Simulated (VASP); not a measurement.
Set up this calculation in VASP 6.6.1, as the native input.

| Property | Result |
| --- | --- |
| Task | single point |
| Functional | PBEsol |
| Potentials or basis | VASP PAW PBE potentials, release 64 (Ta_pv) |
| Cutoff | 520 eV |
| k mesh | 11 × 5 × 1 |
| Occupations | gaussian, width 0.1 eV |
| Spin | no spin polarisation |
| Dipole correction | yes |
| Further INCAR settings | ALGO = Normal; EDIFF = 1e-07; NBANDS = 90 |

The structure of Ta lies in POSCAR:

```
Ta
1.0
    3.2804826227      0.0000000000      0.0000000000
    0.0000000000      7.3353821434      0.0000000000
    0.0000000000      0.0000000000     24.5359967864
Ta
14
Direct
    0.5000000000      0.7000000000      0.3056733364
    0.0000000000      0.4000000000      0.3355697462
    0.5000000000      0.1000000000      0.3654661560
    0.0000000000      0.8000000000      0.3953625658
    0.5000000000      0.5000000000      0.4252589755
    0.0000000000      0.2000000000      0.4551553853
    0.5000000000      0.9000000000      0.4850517951
    0.0000000000      0.6000000000      0.5149482049
    0.5000000000      0.3000000000      0.5448446147
    0.0000000000      0.0000000000      0.5747410245
    0.5000000000      0.7000000000      0.6046374342
    0.0000000000      0.4000000000      0.6345338440
    0.5000000000      0.1000000000      0.6644302538
    0.0000000000      0.8000000000      0.6943266636
```

The input as run:

INCAR

```
  PREC = Accurate
  ENCUT = 520
  EDIFF = 1E-7
  ISMEAR = 0
  SIGMA = 0.1
  LREAL = F
  LASPH = T
  NELM = 100
  ALGO = Normal
  ISIF = 2
  LWAVE = F
  LCHARG = F
  LDIPOL = T
  IDIPOL = 3
  DIPOL = 0.5 0.5 0.500
  GGA = PS
  NBANDS = 90
  KPAR = 4
```

KPOINTS

```
regular mesh
0
Gamma
  11 5 1
```

Potentials or basis: VASP PAW PBE potentials, release 64 (Ta_pv).

Command:

```bash
$ cat potpaw_PBE.64/Ta_pv/POTCAR > POTCAR
$ mpirun -np 4 vasp_std > vasp.out
```

Results of the run:

```yaml
Largest_force: 2.070 eV/Å
Band_gap_on_the_k_mesh: zero (bands 77 and 78 overlap by 0.85 eV)
```

Caveat: the PAW data sets were made with another functional, which shifts forces and pressure a little; spin-orbit coupling is left out, which moves the levels of the heavy elements.

It took 18 min on 4 MPI ranks on AMD EPYC 7R13 Processor (Zen 3) (shared host), peak memory 0.94 GiB a rank.
